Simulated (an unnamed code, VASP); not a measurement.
# MgC2: VASP beside the unnamed code

INCAR

```
SYSTEM = MgC2
PREC     = Accurate       ! precision mode
ENCUT    = 840            ! plane-wave cutoff, eV
EDIFF    = 1E-6           ! SCF threshold, eV
ISMEAR   = 0              ! smearing method
SIGMA    = 0.1            ! smearing width, eV
LREAL    = .FALSE.        ! projectors in reciprocal space
LASPH    = .TRUE.         ! aspherical terms in the spheres
NELM     = 120            ! most SCF steps
ALGO     = Normal         ! electronic algorithm
ISIF     = 2              ! what is computed and relaxed
LWAVE    = .FALSE.        ! write WAVECAR
LCHARG   = .FALSE.        ! write CHGCAR
GGA      = PE             ! functional
NBANDS   = 27             ! bands
GGA_COMPAT= .FALSE.
```

The input KPOINTS:

```
regular mesh
0
G
  7 7 6
  0 0 0
```

Contents of POSCAR:

```
MgC2
1.0
    3.9507770000      0.0000000000      0.0000000000
    0.0000000000      3.9507770000      0.0000000000
    0.0000000000      0.0000000000      4.9870890000
Mg C
2 4
Direct
    0.0000000000      0.0000000000      0.5000000000
    0.5000000000      0.5000000000      0.0000000000
    0.3876550000      0.6123450000      0.5000000000
    0.6123450000      0.3876550000      0.5000000000
    0.8876550000      0.8876550000      0.0000000000
    0.1123450000      0.1123450000      0.0000000000
```

File input.yaml:

```yaml
crystal:
  lattice:
    - [3.950777, 0.0, 0.0]
    - [0.0, 3.950777, 0.0]
    - [0.0, 0.0, 4.987089]
  atoms:
    - { symbol: Mg, position: [0.0, 0.0, 0.5] }
    - { symbol: Mg, position: [0.5, 0.5, 0.0] }
    - { symbol: C, position: [0.387655, 0.612345, 0.5] }
    - { symbol: C, position: [0.612345, 0.387655, 0.5] }
    - { symbol: C, position: [0.887655, 0.887655, 0.0] }
    - { symbol: C, position: [0.112345, 0.112345, 0.0] }
hamiltonian:
  xc: pbe
  pseudopotentials: { kind: paw }
kpoints:
  mp_grid: { grid: [7, 7, 6] }
scf:
  occupations: { method: gaussian, width: 0.1 }
output:
  forces: true
  stress: true
  eigenvalues: true
```

Alike in both runs: task single point; functional PBE; k mesh 7 × 7 × 6; occupations gaussian, width 0.1 eV; no spin polarisation.

|  | VASP | unnamed code |
| --- | --- | --- |
| version | VASP 6.6.1 | unnamed code |
| potentials or method | VASP PAW PBE potentials, release 64 (Mg_sv, C) | unnamed-code PAW |
| plane-wave cutoff (eV) | 840 | 420 |
| valence electrons in the cell | 36 | 36 |

VASP gave:

- gap on the k mesh at the Fermi level (eV): 2.59
- least direct gap on the mesh (eV): 2.96
- pressure (GPa): -0.3
- traceless stress, the component that is largest in VASP (GPa): 0.14
- rms of the force components (eV/Å): 0.013

Question: Estimate the unnamed code's values.

Answer: gap on the k mesh at the Fermi level (eV): 2.59; least direct gap on the mesh (eV): 2.95; pressure (GPa): -0.3; traceless stress, the component that is largest in VASP (GPa): 0.30; rms of the force components (eV/Å): 0.054.

Atom by atom the forces differ by 0.042 eV/Å (rms over components).

Noted on the unnamed code's run: odd divisions of the mesh miss points on the zone boundary, where band edges often lie, so the gap on the mesh can be too wide.

Time and hardware:

|  | VASP | unnamed code |
| --- | --- | --- |
| wall time | not given | 2.1 s |
| run on | 1 core | 2 threads |
| processor | Intel Xeon Platinum 8488C (Sapphire Rapids) | Intel Xeon Platinum 8259CL (Skylake/Cascade Lake) |
| launch command | `mpirun -np 1 vasp_std > vasp.out` | `dft run input.yaml --threads 2 --pin off --max-ram 5632MiB --backend cpu --events-out ev --progress --plain --runs-dir out` |

Each time is that of a single run on a host shared with other jobs, which can slow it. A run may also have computed things that aren't shown. The unnamed code was a development build.
